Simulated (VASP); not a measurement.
# Hf7SiO15 (a cell with a defect) in VASP: single point with LDA

Aim: the single point of Hf7SiO15 (a cell with a defect) with LDA.

Everything below comes from runs of VASP 6.6.1. Logs are shortened: lines on timing, memory, paths and dates and some standing lists are left out, and cuts for length are marked.

### 1 The cell of the first run

The cell holds a defect, 23 atoms: a = 7.328 Å, b = 7.328 Å, c = 7.328 Å, α = 121.07°, β = 121.07°, γ = 88.16°.

### 2 Single point, LDA

Input file INCAR:

```
PREC = Accurate
ENCUT = 520
EDIFF = 1E-6
ISMEAR = -1
SIGMA = 0.01
LREAL = False
LASPH = True
NELM = 120
ALGO = Normal
ISIF = 2
LWAVE = False
LCHARG = False
GGA = CA
NELECT = 162.0
NBANDS = 99
GGA_COMPAT = False
```

Input file KPOINTS:

```
Automatic mesh
0
Gamma
  1 1 1
  0.25 0.25 0.25
```

Input file POSCAR:

```
Hf7SiO15
1.0
   -3.6047748000      3.6047748000      5.2647067900
    3.6047748000     -3.6047748000      5.2647067900
    3.6047748000      3.6047748000     -5.2647067900
Hf Si O
7 1 15
Direct
    0.0012145600      0.0029410000      0.5011698600
    0.0105429700      0.5037522300     -0.0069715600
    0.4939978900     -0.0110231200     -0.0055838300
    0.0057627300     -0.0064051500     -0.0055717500
    0.0064723300      0.5051747600      0.5030222000
    0.4986743200     -0.0060988800      0.4872552100
    0.5015359500      0.5051171400     -0.0018622000
    0.4592901800      0.5414785700      0.5817243700
    0.1108205900      0.3411114200      0.7300204000
    0.1090120100      0.8765073000      0.2669376700
    0.5881859900      0.8013986400      0.7130037500
    0.4459363900      0.1623687500      0.8151221300
    0.3778565200      0.6446146900      0.2147273000
    0.8468183500      0.1623768400      0.2160267700
    0.9293175300      0.6444045800      0.7661063200
    0.2051586700      0.4103215500      0.3018396700
    0.1274249100      0.8908088900      0.7272195100
    0.6076575400      0.4099715600      0.7043768400
    0.6630104800      0.8909781000      0.2629666400
    0.3544396400      0.0635621100      0.2083478900
    0.3569905300      0.6295932300      0.7721117400
    0.8536658200      0.1384067200      0.7842629700
    0.8447458100      0.5606923700      0.2153556600
```

Potentials or basis: VASP PAW LDA potentials, release 64 (Hf_pv, Si, O).

Run with:

```
$ cat potpaw_LDA.64/Hf_pv/POTCAR potpaw_LDA.64/Si/POTCAR potpaw_LDA.64/O/POTCAR > POTCAR
$ mpirun -np 1 vasp_std > vasp.out
```

OUTCAR:

```text
PREC = Accurate
   ENCUT = 520
   EDIFF = 1E-6
   ISMEAR = -1
   LREAL = False
   LASPH = True
   NELM = 120
   ISIF = 2
   GGA = CA
   NELECT = 162.0

 ion  position               nearest neighbor table
   1  0.001  0.003  0.501-   9 2.01  17 2.01  19 2.01  10 2.03  22 2.57  23 2.64  14 2.65  12 2.65
                             2 3.55   3 3.61   3 3.61   6 3.63   4 3.63   5 3.65   7 3.65   2 3.67
   2  0.011  0.504  0.993-   9 2.17  13 2.21  15 2.21  10 2.23  22 2.23  23 2.37  16 2.41  18 2.42
                             1 3.55   7 3.58   5 3.58   4 3.58   6 3.58   1 3.67   6 3.75   4 3.75
   3  0.494  0.989  0.994-  20 2.13  21 2.16  12 2.16  14 2.16  19 2.19  17 2.19  11 2.26   8 3.00
                             5 3.56   7 3.56   6 3.58   4 3.58   1 3.61   1 3.61   4 3.75   6 3.75
   4  0.006  0.994  0.994-  15 2.09  20 2.09  22 2.14  14 2.30  17 2.33  10 2.34  16 2.51  11 2.52
                             5 3.53   6 3.55   3 3.58   2 3.58   1 3.63   6 3.66   5 3.67   1 3.70
   5  0.006  0.505  0.503-  15 2.03  23 2.07  14 2.07  21 2.09  17 2.31   9 2.34  16 2.42   8 3.06
                             4 3.53   3 3.56   7 3.57   2 3.58   7 3.64   1 3.65   1 3.67   4 3.67
   6  0.499  0.994  0.487-  20 2.09  13 2.09  22 2.14  12 2.30  19 2.33  10 2.34  18 2.51  11 2.53
                             7 3.54   4 3.55   3 3.58   2 3.58   1 3.63   4 3.66   7 3.67   1 3.70
   7  0.502  0.505  0.998-  13 2.03  23 2.07  12 2.07  21 2.09  19 2.31   9 2.34  18 2.42   8 3.06
                             6 3.54   3 3.56   5 3.57   2 3.58   5 3.64   1 3.65   6 3.67   1 3.67
   8  0.459  0.541  0.582-  11 1.65  16 1.65  18 1.65  21 1.74   3 3.00   7 3.06   5 3.06
   9  0.111  0.341  0.730-   1 2.01   2 2.17   7 2.34   5 2.34
  10  0.109  0.877  0.267-   1 2.03   2 2.23   4 2.34   6 2.34
  11  0.588  0.801  0.713-   8 1.65   3 2.26   4 2.52   6 2.53
  12  0.446  0.162  0.815-   7 2.07   3 2.16   6 2.30   1 2.65
  13  0.378  0.645  0.215-   7 2.03   6 2.09   2 2.21
  14  0.847  0.162  0.216-   5 2.07   3 2.16   4 2.30   1 2.65
  15  0.929  0.644  0.766-   5 2.03   4 2.09   2 2.21
  16  0.205  0.410  0.302-   8 1.65   2 2.41   5 2.42   4 2.51
  17  0.127  0.891  0.727-   1 2.01   3 2.19   5 2.31   4 2.33
  18  0.608  0.410  0.704-   8 1.65   2 2.42   7 2.42   6 2.51
  19  0.663  0.891  0.263-   1 2.01   3 2.19   7 2.31   6 2.33
  20  0.354  0.064  0.208-   6 2.09   4 2.09   3 2.13
  21  0.357  0.630  0.772-   8 1.74   7 2.09   5 2.09   3 2.16
  22  0.854  0.138  0.784-   4 2.14   6 2.14   2 2.23   1 2.57
  23  0.845  0.561  0.215-   5 2.07   7 2.07   2 2.37   1 2.64

  LATTYP: Found a body centered tetragonal cell.
 ALAT       =     7.2095496000
 C/A-ratio  =     1.4604814675

  Lattice vectors:

 A1 = (  -3.6047748000,   3.6047748000,   5.2647067900)
 A2 = (   3.6047748000,  -3.6047748000,   5.2647067900)
 A3 = (   3.6047748000,   3.6047748000,  -5.2647067900)

Analysis of symmetry for initial positions (statically):
=====================================================================
 Subroutine PRICEL returns:
 Original cell was already a primitive cell.

 Routine SETGRP: Setting up the symmetry group for a
 body centered tetragonal supercell.

 Subroutine GETGRP returns: Found  1 space group operations
 (whereof  1 operations were pure point group operations)
 out of a pool of 16 trial point group operations.

The static configuration has the point symmetry C_1 .

Analysis of symmetry for dynamics (positions and initial velocities):
=====================================================================
 Subroutine PRICEL returns:
 Original cell was already a primitive cell.

 Routine SETGRP: Setting up the symmetry group for a
 body centered tetragonal supercell.

 Subroutine GETGRP returns: Found  1 space group operations
 (whereof  1 operations were pure point group operations)
 out of a pool of 16 trial point group operations.

The dynamic configuration has the point symmetry C_1 .

 Subroutine INISYM returns: Found  1 space group operations
 (whereof  1 operations are pure point group operations),
 and found     1 'primitive' translations

----------------------------------------------------------------------------------------

                                     Primitive cell

  volume of cell :     273.6469

  direct lattice vectors                    reciprocal lattice vectors
    -3.604774800  3.604774800  5.264706790     0.000000000  0.138704920  0.094972051
     3.604774800 -3.604774800  5.264706790     0.138704920  0.000000000  0.094972051
     3.604774800  3.604774800 -5.264706790     0.138704920  0.138704920  0.000000000

  length of vectors
     7.328433687  7.328433687  7.328433687     0.168103377  0.168103377  0.196158379

  position of ions in fractional coordinates (direct lattice)
     0.001214560  0.002941000  0.501169860
     0.010542970  0.503752230  0.993028440
     0.493997890  0.988976880  0.994416170
     0.005762730  0.993594850  0.994428250
     0.006472330  0.505174760  0.503022200
     0.498674320  0.993901120  0.487255210
[... 15 lines left out ...]
     0.853665820  0.138406720  0.784262970
     0.844745810  0.560692370  0.215355660

  ion indices of the primitive-cell ions
   primitive index   ion index
                 1           1
                 2           2
                 3           3
                 4           4
                 5           5
                 6           6
[... 15 lines left out ...]
                22          22
                23          23

----------------------------------------------------------------------------------------

 KPOINTS: Automatic mesh

Automatic generation of k-mesh.
 Grid dimensions read from file:
 generate k-points for:    1    1    1

 Generating k-lattice:

  Cartesian coordinates                     Fractional coordinates (reciprocal lattice)
     0.000000000  0.138704920  0.094972051     1.000000000 -0.000000000  0.000000000
     0.138704920  0.000000000  0.094972051    -0.000000000  1.000000000  0.000000000
     0.138704920  0.138704920  0.000000000     0.000000000  0.000000000  1.000000000

  Length of vectors
     0.168103377  0.168103377  0.196158379

  Shift w.r.t. Gamma in fractional coordinates (k-lattice)
     0.250000000  0.250000000  0.250000000

 Subroutine IBZKPT returns following result:
 ===========================================

 Found      1 irreducible k-points:

 Following reciprocal coordinates:
            Coordinates               Weight
  0.250000  0.250000  0.250000      2.000000
   k-points           NKPTS =      1   k-points in BZ     NKDIM =      1   number of bands    NBANDS=     99
   number of dos      NEDOS =    301   number of ions     NIONS =     23
   total plane-waves  NPLWV = 175616
   dimension x,y,z NGX =    56 NGY =   56 NGZ =   56
   dimension x,y,z NGXF=   112 NGYF=  112 NGZF=  112
   ions per type =               7   1  15
   NGX,Y,Z   is equivalent  to a cutoff of  12.70, 12.70, 12.70 a.u.
   NGXF,Y,Z  is equivalent  to a cutoff of  25.41, 25.41, 25.41 a.u.
 SYSTEM =  unknown system
   PREC   = accura    normal or accurate (medium, high low for compatibility)
   ISTART =      0    job   : 0-new  1-cont  2-samecut
   ICHARG =      2    charge: 1-file 2-atom 10-const
   ISPIN  =      1    spin polarized calculation?
   LNONCOLLINEAR =      F non collinear calculations
   LSORBIT =      F    spin-orbit coupling
   LASPH  =      T    aspherical Exc in radial PAW
   ENCUT  =  520.0 eV  38.22 Ry    6.18 a.u.  13.63 13.63 13.63*2*pi/ulx,y,z
   NELM   =    120;   NELMIN=  2; NELMDL= -5     # of ELM steps
   EDIFF  = 0.1E-05   stopping-criterion for ELM
   LREAL  =      F    real-space projection
[... 7 lines left out ...]
   TEBEG  =    0.0;   TEEND  =   0.0 temperature during run
   PSTRESS=    0.0 pullay stress
   NELECT =     162.0000    total number of electrons
   NUPDOWN=      -1.0000    fix difference up-down
   EMIN   =  10.00;   EMAX   =-10.00  energy-range for DOS
   EFERMI =   0.00;   METHOD = LEGACY
   ISMEAR =    -1;   SIGMA  =   0.01  broadening in eV -4-tet -1-fermi 0-gaus
   EFERMI_NEDOS =   21; number of points for ismear=-14 and -15
   IALGO  =     38    algorithm
   IMIX   =      4    mixing-type and parameters
     AMIX     =   0.40;   BMIX     =  1.00
     AMIX_MAG =   1.60;   BMIX_MAG =  1.00
  volume/ion in A,a.u.               =      11.90        80.29
  Fermi-wavevector in a.u.,A,eV,Ry     =   1.374621  2.597657 25.709341  1.889583
  Thomas-Fermi vector in A             =   2.500031
   LORBIT       =      0    0 simple, 1 ext, 2 COOP (PROOUT), +10 PAW based schemes
   GGA     = CA    functional components
   LHFCALC =     F    Hartree Fock is set to
   AEXX    =    0.0000 exact exchange contribution
   IVDW    =     0    specifies the selected vdW correction
   LEPSILON=     F    determine dielectric tensor
   LRPA    =     F    only Hartree local field effects (RPA)
 non-spin polarized calculation
  energy-cutoff  :      520.00
  volume of cell :      273.65
 maximum number of plane-waves:      7352
 NGX is ok and might be reduce to    54
   NGX = 27   NGY = 27   NGZ = 27

 number of electron     161.9999996 magnetization

 Free energy of the ion-electron system (eV)
  ---------------------------------------------------
  ext. energy  EPLUGINS =         0.00000000
  ---------------------------------------------------
  free energy    TOTEN  =      -255.79165629 eV

  energy without entropy =     -255.79165629  energy(sigma->0) =     -255.79165629

 E-fermi :   2.9348     XC(G=0): -11.5867

 val. band max:        2.6671211916   @ k =   0.2500   0.2500   0.2500
 cond. band min:       6.5770303496   @ k =   0.2500   0.2500   0.2500
 fundamental gap:      3.9099091580
 Fermi energy:         2.9347683005

 k-point     1 :       0.2500    0.2500    0.2500
  band No.  band energies     occupation
      1     -26.7765      2.00000
      2     -26.7695      2.00000
      3     -26.7211      2.00000
      4     -26.7048      2.00000
      5     -26.5481      2.00000
      6     -26.5248      2.00000
[... 85 lines left out ...]
     92       8.3625      0.00000
     93       8.4112      0.00000
 [bands above 93 left out]

------------------------ aborting loop because EDIFF is reached ----------------------------------------

  FORCE on cell =-STRESS in cart. coord.  units (eV):
  Direction    XX          YY          ZZ          XY          YZ          ZX
  --------------------------------------------------------------------------------------
  -------------------------------------------------------------------------------------
  Total      -48.1366044    -47.5304933    -54.1235975      0.0020871     -0.0024678      2.8732558
  in kB     -281.8354227   -278.2866975   -316.8887206      0.0122196     -0.0144488     16.8226503
  external PRESSURE =    -292.3369469 kB  Pullay stress =       0.0000000 kB

 VOLUME and BASIS-vectors are now :
 -----------------------------------------------------------------------------
  energy-cutoff  :      520.00
  volume of cell :      273.65
      direct lattice vectors                 reciprocal lattice vectors
    -3.604774800  3.604774800  5.264706790     0.000000000  0.138704920  0.094972051
     3.604774800 -3.604774800  5.264706790     0.138704920  0.000000000  0.094972051
     3.604774800  3.604774800 -5.264706790     0.138704920  0.138704920  0.000000000

 POSITION                                       TOTAL-FORCE (eV/Angst)
 -----------------------------------------------------------------------------------
      1.81283      1.80038     -2.61663         0.029512     -0.000284     -0.031575
      5.35755      1.80174     -2.52039        -0.101631      0.001923      0.175674
      5.36893      1.80036      2.57212        -0.279727     -0.000454     -0.243040
      7.14560      0.02378      0.02595        -0.211217      0.096446      0.078299
      3.61099      0.01557      0.04541         0.075235      0.189503      0.112839
      3.54163     -0.02874      5.29272        -0.210777     -0.096410      0.078327
[... 15 lines left out ...]
      0.24874      5.40544      1.09406        -0.014060      0.000290     -0.056462
     -0.24764      1.80026      6.26544         0.023557     -0.000027     -0.126189
 -----------------------------------------------------------------------------------
    total drift:                                0.000114     -0.000092      0.000587

  FREE ENERGIE OF THE ION-ELECTRON SYSTEM (eV)
  ---------------------------------------------------
  free  energy   TOTEN  =      -255.7916562908 eV

  energy  without entropy=     -255.7916562908  energy(sigma->0) =     -255.79165629
```

It took 86 s on 1 thread of Intel Xeon (Emerald Rapids), shared host; peak memory 0.33 GiB.

What came out:

```
Free energy   : -255.7917 eV
Largest force : 0.371 eV/Å
```

Forces on the atoms (eV/Å):
```
Hf   0.030  0.000 -0.032
Hf  -0.102  0.002  0.176
Hf  -0.280  0.000 -0.243
Hf  -0.211  0.096  0.078
Hf   0.075  0.190  0.113
Hf  -0.211 -0.096  0.078
Hf   0.076 -0.189  0.113
Si   0.136  0.000 -0.094
O   -0.016 -0.001 -0.114
O    0.028  0.000 -0.064
O    0.228  0.002 -0.089
O    0.076  0.028  0.029
O    0.006 -0.229  0.251
O    0.077 -0.029  0.030
O    0.008  0.228  0.252
O    0.117 -0.079 -0.110
O   -0.005 -0.019  0.076
O    0.116  0.076 -0.109
O   -0.005  0.020  0.077
O   -0.195  0.001 -0.217
O    0.041  0.000 -0.017
O   -0.014  0.000 -0.056
O    0.024  0.000 -0.126
```

Caveat: the k points lie up to 1.06 Å⁻¹ apart, too coarse for converged energies, forces and pressures; the cell carries a net charge on a neutralising background, which shifts energy and pressure; the cell is charged against a uniform background, so pressure and absolute levels hang on convention; spin-orbit coupling is left out, which moves the levels of the heavy elements.
